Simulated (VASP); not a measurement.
TePb:

```
Pb Te
1.0
     0.00000    3.22000    3.22000
     3.22000    0.00000    3.22000
     3.22000    3.22000    0.00000
Pb Te
1 1
Direct
  0.00000 0.00000 0.00000
  0.50000 0.50000 0.50000
```

| Item | Value |
| --- | --- |
| Program | VASP 6.6.1 |
| Task | relaxation of cell and atoms |
| Functional | LDA |
| Potentials or basis | VASP PAW LDA potentials, release 64 (Pb_d, Te) |
| Cutoff | 500 eV |
| k mesh | 8 × 8 × 8 |
| Occupations | gaussian, width 0.02 eV |
| Spin | no spin polarisation |

At the start: pressure -1.2 GPa; volume 33.39 Å³/atom.

Task: Where does the relaxation end?

Result: Over 3 steps the energy falls by 3.3 meV/atom and the volume is 32.53 Å³/atom (-2.6 %); space group Fm-3m (No. 225, to 0.1 Å) before and after.

The path:
| step | energy change (eV) | largest force (eV/Å) | pressure (GPa) | volume (Å³) |
| --- | --- | --- | --- | --- |
| 1 | 0.0000 | 0.0000 | -1.21 | 66.77 |
| 2 | -0.0055 | 0.0000 | 0.53 | 64.37 |
| 3 | -0.0066 | 0.0000 | -0.01 | 65.05 |

Final structure:
```
Pb Te
1.0
     0.00000    3.19214    3.19214
     3.19214    0.00000    3.19214
     3.19214    3.19214    0.00000
Pb Te
1 1
Direct
  0.00000 0.00000 0.00000
  0.50000 0.50000 0.50000
```

Cost: the LDA cell relaxation behind this (2 atoms in its input) needed 56 s of wall time on one MPI rank of Intel Xeon 8481C. Launch command: `mpirun -np 1 vasp_std > vasp.out`. The host was shared, so the time is rough.
